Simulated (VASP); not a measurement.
Set up this calculation in VASP 6.6.1, as the native input.

```yaml
Task: single point
Functional: PBE
Potentials_or_basis: VASP PAW PBE potentials, release 64 (In_d, Ga_d, As)
Cutoff: 520 eV
k_mesh: 4 × 4 × 2
Occupations: gaussian, width 0.1 eV
Spin: no spin polarisation
Dipole_correction: no
Further_INCAR_settings: ALGO = Normal; EDIFF = 1e-06; NBANDS = 46
```

The structure of In3GaAs4 lies in POSCAR:

```
In3GaAs4
1.0
    4.3199737120      0.0000000000      0.0000000000
    0.0000000000      4.3199737120      0.0000000000
    0.0000000000      0.0000000000     12.0691958715
In Ga As
3 1 4
Direct
    0.5000000000      0.5000000000      0.2412076746
    0.0000000000      0.0000000000      0.5000000000
    0.5000000000      0.5000000000      0.7587923254
    0.0000000000      0.0000000000      0.0000000000
    0.5000000000      0.0000000000      0.1111461416
    0.0000000000      0.5000000000      0.3705527425
    0.5000000000      0.0000000000      0.6294472575
    0.0000000000      0.5000000000      0.8888538584
```

One way to write it, as run:

INCAR

```
PREC = Accurate
ENCUT = 520
EDIFF = 1E-6
ISMEAR = 0
SIGMA = 0.1
LREAL = False
LASPH = True
NELM = 80
ALGO = Normal
ISIF = 2
LWAVE = False
LCHARG = True
GGA = PE
LELF = True
LVHAR = True
NBANDS = 46
```

KPOINTS

```
Automatic mesh
0
Gamma
  4 4 2
```

Potentials or basis: VASP PAW PBE potentials, release 64 (In_d, Ga_d, As).

Command:

```bash
$ cat potpaw_PBE.64/In_d/POTCAR potpaw_PBE.64/Ga_d/POTCAR potpaw_PBE.64/As/POTCAR > POTCAR
$ mpirun -np 1 vasp_std > vasp.out
```

It gave:

```json
{
  "Pressure": "0.1 GPa",
  "Largest force": "0.010 eV/Å",
  "Band gap on the k mesh": "zero (filled and empty bands touch)"
}
```

Caveat: the k points lie up to 0.36 Å⁻¹ apart; semilocal functionals underestimate gaps, and a narrow one can read as zero; spin-orbit coupling is left out, which moves the levels of the heavy elements.

Run time: 70 s on 1 thread of Intel(R) Xeon(R) 6975P-C (Granite Rapids), with other jobs on the host, peak memory 0.34 GiB.
